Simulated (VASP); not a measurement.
Crystal: Sr2Be2Te3.

```
Sr Be Te
1.0
     3.03313    1.75118    4.80242
    -3.03313    1.75118    4.80242
     0.00000   -3.50235    4.80242
Sr Be Te
2 2 3
Direct
  0.00000 0.00000 0.00000
  0.50000 0.50000 0.50000
  0.22071 0.22071 0.22071
  0.77929 0.77929 0.77929
  0.50000 0.50000 0.00000
  0.00000 0.50000 0.50000
  0.50000 0.00000 0.50000
```

The cell was generated, and may not be a known phase.

* Program: VASP 6.6.1
* Task: relaxation of cell and atoms
* Functional: PBE
* Potentials or basis: VASP PAW PBE potentials, release 64 (Sr_sv, Be, Te)
* Cutoff: 600 eV
* k mesh: 3 × 3 × 3
* Occupations: gaussian, width 0.2 eV
* Spin: no spin polarisation

At the start: pressure 26.4 GPa; volume 21.86 Å³/atom.

**Question.** How do energy, volume and symmetry change on relaxing?

**Answer.** Over 28 steps the energy falls by 821.1 meV/atom and the volume is 35.02 Å³/atom (+60.2 %); space group R-3m (No. 166, to 0.1 Å) before and after.

Step by step:
```csv
step,energy change (eV),largest force (eV/Å),pressure (GPa),volume (Å³)
1,0.0000,1.9376,26.36,153.05
2,-3.7806,0.3644,-2.98,247.31
3,-4.0581,0.0013,0.43,216.95
4,-4.0625,0.0579,-0.10,220.54
5,-4.0621,0.0345,0.11,219.03
6,-4.0793,0.0817,0.21,218.96
7,-4.1306,0.2847,0.58,218.58
8,-4.2536,0.8066,1.44,217.13
9,-4.3150,1.8920,3.77,211.25
10,-4.3669,1.5577,2.85,213.68
11,-4.3584,1.7028,3.23,212.71
12,-4.3611,1.7126,3.23,212.78
13,-4.3688,1.7412,3.23,212.97
14,-4.3823,1.7961,3.23,213.35
15,-4.4005,1.8963,3.24,214.06
16,-4.3941,2.0602,3.29,215.28
17,-4.4042,1.9909,3.26,214.75
18,-4.4295,1.9834,3.14,215.43
19,-4.5020,1.9603,2.79,217.48
20,-4.6326,1.9110,2.11,221.60
21,-4.8371,1.7942,0.90,229.97
22,-5.0267,1.4786,-1.02,247.20
23,-5.1369,1.3506,-0.91,246.17
24,-5.4098,0.9688,-0.52,243.04
25,-5.6939,0.2361,0.65,236.63
26,-5.7075,0.0174,1.12,234.71
27,-5.7441,0.0148,0.26,241.73
28,-5.7477,0.0158,-0.12,245.16
```

Final structure:
```
Sr Be Te
1.0
     3.93813    2.27368    4.56323
    -3.93813    2.27368    4.56323
     0.00000   -4.54736    4.56323
Sr Be Te
2 2 3
Direct
  0.00000 0.00000 0.00000
  0.50000 0.50000 0.50000
  0.26230 0.26230 0.26230
  0.73770 0.73770 0.73770
  0.50000 0.50000 0.00000
  0.00000 0.50000 0.50000
  0.50000 0.00000 0.50000
```

Caveat: the k points lie up to 0.34 Å⁻¹ apart in the final cell; the volume moved by over 15 % at a fixed basis, so the end points are rough.

The PBE cell relaxation behind this (7 atoms in its input) took 19 min of wall time on one MPI rank of Intel Xeon Platinum 8259CL (Skylake/Cascade Lake). Launch command: `mpirun -np 1 vasp_std > vasp.out`. The host was shared with other jobs, which can slow a run.
